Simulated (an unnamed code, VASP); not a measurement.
KF in VASP and in the unnamed code

INCAR

```
ALGO = Normal
EDIFF = 1E-6
ENCUT = 600
GGA = PE
GGA_COMPAT = F
ISIF = 2
ISMEAR = -4
LASPH = T
LCHARG = T
LELF = T
LREAL = F
LVHAR = T
LWAVE = F
NBANDS = 15
NELM = 120
PREC = Accurate
SIGMA = 0.1
```

KPOINTS

```
k-points
0
Gamma
  8 8 8
```

POSCAR

```
KF
1.0
    0.0000000000      2.6544134050      2.6544134050
    2.6544134050      0.0000000000      2.6544134050
    2.6544134050      2.6544134050      0.0000000000
K F
1 1
Direct
    0.0000000000      0.0000000000      0.0000000000
    0.5000000000      0.5000000000      0.5000000000
```

Input for the unnamed code:

```yaml
crystal:
  lattice:
    - [0.0, 2.654413405, 2.654413405]
    - [2.654413405, 0.0, 2.654413405]
    - [2.654413405, 2.654413405, 0.0]
  atoms:
    - { symbol: K, position: [0.0, 0.0, 0.0] }
    - { symbol: F, position: [0.5, 0.5, 0.5] }
basis:
  ecutwfc: 420
  ecutrho_ratio: 10
kpoints:
  mp_grid: { grid: [8, 8, 8] }
hamiltonian:
  xc: pbe
scf:
  occupations: { method: tetrahedron_uncorrected }
  mixing: { beta: 0.45, ndim: 3, preconditioner: none }
  initial_density: { chi_scale: 0, normalization: atom }
  max_iter: 95
output:
  forces: true
  stress: true
  eigenvalues: true
```

Alike in both runs: task single point; functional PBE; k mesh 8 × 8 × 8; no spin polarisation.

```csv
,VASP,unnamed code
version,VASP 6.6.1,unnamed code
potentials or method,"VASP PAW PBE potentials, release 64 (K_sv, F)","scalar-relativistic, plane waves, PAW"
plane-wave cutoff (eV),600,420
occupations,tetrahedron,tetrahedron-uncorrected
valence electrons in the cell,16,16
```

The unnamed code gave:

```
gap on the k mesh at the Fermi level (eV) : 6.29
least direct gap on the mesh (eV)         : 6.29
pressure (GPa)                            : 2.1
```

Problem. Which values does VASP return?

Solution. gap on the k mesh at the Fermi level (eV): 6.27; least direct gap on the mesh (eV): 6.27; pressure (GPa): 2.1.

The unnamed code's warnings: band table not solved further.

How long it took:

- unnamed code: 2.3 s of wall time on 1 thread of an Arm Neoverse N1, started by `dft run input.yaml --threads 1 --pin off --max-ram 2048MiB --backend cpu --events-out ev --progress --plain --runs-dir out`.

Each run was timed once on a host shared with other jobs, which can slow it. A time includes anything else that the run computed. The unnamed code was a development build.
